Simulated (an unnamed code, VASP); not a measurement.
## KCl: VASP beside the unnamed code

POSCAR

```
KCl
1.0
    0.0000000000      3.1253521154      3.1253521154
    3.1253521154      0.0000000000      3.1253521154
    3.1253521154      3.1253521154      0.0000000000
K Cl
1 1
Direct
    0.0000000000      0.0000000000      0.0000000000
    0.5000000000      0.5000000000      0.5000000000
```

The input INCAR.step1:

```
SYSTEM = KCl
PREC = Accurate ; ENCUT = 520
EDIFF = 1E-5 ; ISMEAR = -1
SIGMA = 0.05 ; LREAL = .False.
LASPH = .True. ; NELM = 80
ALGO = Normal ; ISIF = 2
LWAVE = .True. ; LCHARG = .False.
NBANDS = 15 ; GGA = PE
```

The input INCAR.step2:

```
SYSTEM = KCl
PREC = Accurate ; ENCUT = 520
EDIFF = 1E-7 ; ISMEAR = -1
SIGMA = 0.05 ; LREAL = .False.
LASPH = .True. ; NELM = 80
ALGO = Normal ; ISIF = 2
LWAVE = .False. ; LCHARG = .False.
GGA = PE ; LHFCALC = .True.
AEXX = 0.25 ; PRECFOCK = Normal
NBANDS = 15 ; ISTART = 1
```

The input KPOINTS:

```
Automatic mesh
0
Gamma
  4 4 4
  0 0 0
```

Contents of input:

```
crystal:
  lattice:
    - [0.0, 3.1253521154, 3.1253521154]
    - [3.1253521154, 0.0, 3.1253521154]
    - [3.1253521154, 3.1253521154, 0.0]
  atoms:
    - { symbol: K, position: [0.0, 0.0, 0.0] }
    - { symbol: Cl, position: [0.5, 0.5, 0.5] }
hamiltonian:
  xc: pbe0
  pseudopotentials: { kind: paw }
kpoints:
  mp_grid: { grid: [4, 4, 4] }
scf:
  occupations: { method: fermi_dirac, width: 0.05 }
output:
  forces: true
  stress: true
  eigenvalues: true
  write_density: true
  write_potential: true
  elf: true
  volumetric_format: npy
```

Alike in both runs: task single point; functional PBE0; k mesh 4 × 4 × 4; occupations fermi-dirac, width 0.05 eV; no spin polarisation.

```csv
,VASP,unnamed code
version,VASP 6.6.1,unnamed code
potentials or method,"VASP PAW PBE potentials, release 64 (K_sv, Cl)",unnamed-code PAW
plane-wave cutoff (eV),520,420
valence electrons in the cell,16,16
```

```csv
,VASP,unnamed code,unnamed code less VASP
gap on the k mesh at the Fermi level (eV),7.32,7.31,-0.011
least direct gap on the mesh (eV),7.32,7.31,-0.011
pressure (GPa),0.8,0.8,0.00
```

The k mesh is coarse, so the values compare programs but aren't converged.

Run times:

|  | VASP | unnamed code |
| --- | --- | --- |
| wall time | not given | 12 s |
| run on | 1 core | 2 threads |
| processor | Intel Xeon Platinum 8259CL (Skylake/Cascade Lake) | AMD EPYC 7R13 (Zen 3) |
| GPUs | none | 1 NVIDIA H100 GPU |
| launch command | `mpirun -np 1 vasp_std > vasp.out` | not recorded |

Each run was timed once on a host shared with other jobs, which can slow it. A run may also have computed things that aren't shown. The unnamed code was a development build. These times show the scale of the cost.
